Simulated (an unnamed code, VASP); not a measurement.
ZnGe3 in VASP and in the unnamed code

Contents of INCAR:

```
PREC     = Accurate       # precision mode
ENCUT    = 520            # plane-wave cutoff, eV
EDIFF    = 1E-6           # SCF threshold, eV
ISMEAR   = 0              # smearing method
SIGMA    = 0.1            # smearing width, eV
LREAL    = F              # projectors in reciprocal space
LASPH    = T              # aspherical terms in the spheres
NELM     = 80             # most SCF steps
ALGO     = Normal         # electronic algorithm
ISIF     = 2              # what is computed and relaxed
LWAVE    = F              # write WAVECAR
LCHARG   = T              # write CHGCAR
GGA      = PE             # functional
LELF     = T              # ELF
LVHAR    = T            
NBANDS   = 35             # bands
```

File KPOINTS:

```
Automatic mesh
0
Gamma
  4 4 4
```

File POSCAR:

```
ZnGe3
1.0
    4.2963267686      0.0238195675     -0.0311517472
    0.0238195675      4.2927307952     -0.0045375375
   -0.0311517472     -0.0045375375      4.3171613776
Zn Ge
1 3
Direct
    0.0044300000      0.0009700000      0.0081800000
    0.9925300000      0.4954100000      0.5057800000
    0.4958000000      0.9970100000      0.5061200000
    0.5068700000      0.5053100000      0.0008500000
```

Input for the unnamed code:

```yaml
crystal:
  lattice:
    - [4.29632676856902, 0.02381956746065604, -0.031151747183616605]
    - [0.02381956746065604, 4.2927307951803, -0.004537537451504284]
    - [-0.031151747183616605, -0.004537537451504284, 4.317161377617869]
  atoms:
    - { symbol: Zn, position: [0.00443, 0.00097, 0.00818] }
    - { symbol: Ge, position: [0.99253, 0.49541, 0.50578] }
    - { symbol: Ge, position: [0.4958, 0.99701, 0.50612] }
    - { symbol: Ge, position: [0.50687, 0.50531, 0.00085] }
basis:
  ecutwfc: 540.0
  xc_grid: 2
kpoints:
  mp_grid:
    grid: [4, 4, 4]
scf:
  convergence:
    dr2_threshold: 1.0e-09
  occupations:
    method: gaussian
    width: 0.1
output:
  forces: true
  stress: true
```

Alike in both runs: task single point; functional PBE; k mesh 4 × 4 × 4; occupations gaussian, width 0.1 eV; no spin polarisation.

|  | VASP | unnamed code |
| --- | --- | --- |
| version | VASP 6.6.1 | unnamed code |
| potentials or method | VASP PAW PBE potentials, release 64 (Zn, Ge_d), cutoff 520 eV | plane waves, PAW |
| valence electrons in the cell | 54 | 54 |

VASP gave:

```
pressure (GPa)                                                : -4.2
traceless stress, the component that is largest in VASP (GPa) : 0.55
rms of the force components (eV/Å)                            : 0.012
```

Task: Estimate the unnamed code's values.

Result: Pressure (GPa): -4.3; traceless stress, the component that is largest in VASP (GPa): 0.55; rms of the force components (eV/Å): 0.012.

Atom by atom the forces differ by 0.001 eV/Å (rms over components). The unnamed code's warnings: stress scf threshold loose.

The k mesh is coarse, so the values compare programs but aren't converged.
